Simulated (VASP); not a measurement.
Write the native input for VASP 6.6.1 that does the following.

```yaml
Task: single point
Functional: PBE
Potentials_or_basis: VASP PAW PBE potentials, release 64 (Tb, Mo_sv)
Cutoff: 690 eV
k_mesh: 6 × 6 × 6
Occupations: gaussian, width 0.1 eV
Spin: collinear spin
Starting_moments: "[0.0, 1.0] μB"
Dipole_correction: no
Second_try: not_converged
Further_INCAR_settings: ALGO = All; EDIFF = 1e-06; NBANDS = 28
```

The structure of TbMo lies in POSCAR:

```
TbMo
1.0
    0.0000000000      2.8770273107      2.8770273107
    2.8770273107      0.0000000000      2.8770273107
    2.8770273107      2.8770273107      0.0000000000
Tb Mo
1 1
Direct
    0.5000000000      0.5000000000      0.5000000000
    0.0000000000      0.0000000000      0.0000000000
```

The cell was generated, and may not be a known phase.

The input as run:

INCAR

```
ALGO     = All            # electronic algorithm
EDIFF    = 1E-6           # SCF threshold, eV
ENCUT    = 690            # plane-wave cutoff, eV
GGA      = PE             # functional
GGA_COMPAT= F            
ISEARCH  = 1            
ISIF     = 2              # what is computed and relaxed
ISMEAR   = 0              # smearing method
ISPIN    = 2              # spin polarisation
KPAR     = 4            
LASPH    = T              # aspherical terms in the spheres
LCHARG   = F              # write CHGCAR
LMAXMIX  = 6              # l up to which the mixer works
LORBIT   = 11             # projections on sites
LREAL    = F              # projectors in reciprocal space
LWAVE    = F              # write WAVECAR
MAGMOM   = 0 1            # initial moments
NBANDS   = 28             # bands
NELM     = 300            # most SCF steps
PREC     = Accurate       # precision mode
SIGMA    = 0.1            # smearing width, eV
```

KPOINTS

```
k-points
0
Gamma
  6 6 6
```

Potentials or basis: VASP PAW PBE potentials, release 64 (Tb, Mo_sv).

Command:

```sh
$ cat potpaw_PBE.64/Tb/POTCAR potpaw_PBE.64/Mo_sv/POTCAR > POTCAR
$ mpirun -np 4 vasp_std > vasp.out
```

Results of the run:

```json
{"Pressure": "-3.5 GPa", "Net moment": "-5.35 μB per cell", "Site moments": "Tb -5.88; Mo +0.64 μB", "Valence electrons inside the program's atomic spheres": "Tb 16.39; Mo 12.49"}
```

Caveat: the magnetic or orbital state may not be the lowest; the cell stands under tension.

Wall time 2.3 min on 4 MPI ranks on AMD EPYC 9R45 96-Core Processor (Zen 5), on a shared host, peak memory 0.31 GiB a rank.
